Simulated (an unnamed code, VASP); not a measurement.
**One calculation of BP, two programs**

Contents of INCAR:

```
ALGO = Normal
EDIFF = 1E-7
EDIFFG = -0.002
ENCUT = 450
GGA_COMPAT = F
IBRION = 2
ISIF = 2
ISMEAR = 0
LASPH = T
LCHARG = F
LREAL = F
LWAVE = F
NELM = 120
NELMIN = 4
NSW = 50
PREC = Accurate
SIGMA = 0.01
```

The input KPOINTS:

```
k-points
0
Gamma
  8 8 8
```

File POSCAR:

```
BP
1.0
   -0.0112269157      2.2397696746      2.2397696746
    2.2397696746     -0.0112269157      2.2397696746
    2.2397696746      2.2397696746     -0.0112269157
B P
1 1
Direct
    0.0000000000      0.0000000000      0.0000000000
    0.7500000000      0.7500000000      0.7500000000
```

Input for the unnamed code:

```yaml
crystal:
  lattice:
    - [-0.01122691566, 2.23976967456, 2.23976967456]
    - [2.23976967456, -0.01122691566, 2.23976967456]
    - [2.23976967456, 2.23976967456, -0.01122691566]
  atoms:
    - { symbol: B, position: [0.0, 0.0, 0.0] }
    - { symbol: P, position: [0.75, 0.75, 0.75] }
kpoints:
  mp_grid: { grid: [8, 8, 8] }
scf:
  occupations: { method: fixed }
  convergence: { dr2_threshold: 1.0e-10 }
hamiltonian:
  xc: lda
  pseudopotentials: { kind: paw }
output:
  forces: true
  stress: true
  eigenstates:
    kpoints:
      - [0.0, 0.0, 0.0]
      - [0.0, 0.416043776, 0.416043775]
      - [0.416043776, 0.0, 0.416043775]
      - [0.416043776, 0.416043775, 0.0]
      - [0.5, 0.5, 0.0]
      - [0.5, 0.0, 0.5]
      - [0.0, 0.5, 0.5]
      - [0.0, 0.5, 0.0]
      - [0.5, 0.0, 0.0]
      - [0.0, 0.0, 0.5]
      - [0.5, 0.5, 0.5]
relax:
  f_tol: 0.002
  max_steps: 30
```

Change from the starting cell: equal xy, yz and zx engineering shears of -0.5 %, PAW files.

Alike in both runs: task relaxation of the atoms; functional LDA; k mesh 8 × 8 × 8; no spin polarisation.

|  | VASP | unnamed code |
| --- | --- | --- |
| version | VASP 6.6.1 | unnamed code |
| potentials or method | VASP PAW LDA potentials, release 64 (B, P) | PAW with the unnamed code's default frozen-core files, scalar-relativistic |
| plane-wave cutoff (eV) | 450 | 420 |
| occupations | gaussian, width 0.01 eV | fixed |
| valence electrons in the cell | 8 | 8 |

```tsv
	VASP	unnamed code	unnamed code less VASP
gap on the k mesh at the Fermi level, each at its own relaxed structure (eV)	1.14	1.14	-0.001
```

LDA's correlation is that of Perdew and Zunger in VASP and of Perdew and Wang (1992) in the unnamed code.

How long it took:

|  | unnamed code | VASP |
| --- | --- | --- |
| wall time | 4.5 s | not given |
| run on | 1 thread | 1 core |
| processor | Arm Neoverse V1 | Intel Xeon 8259CL |
| launch command | `dft run input.yaml --threads 1 --pin off --max-ram 3072MiB --backend cpu --events-out ev --progress --plain --runs-dir out` | `mpirun -np 1 vasp_std > vasp.out` |

Each run was timed once on a shared host, so it is rough. The unnamed code's time covers its whole relaxation, of 3 steps. The unnamed code was a development build. These times show the scale of the cost.
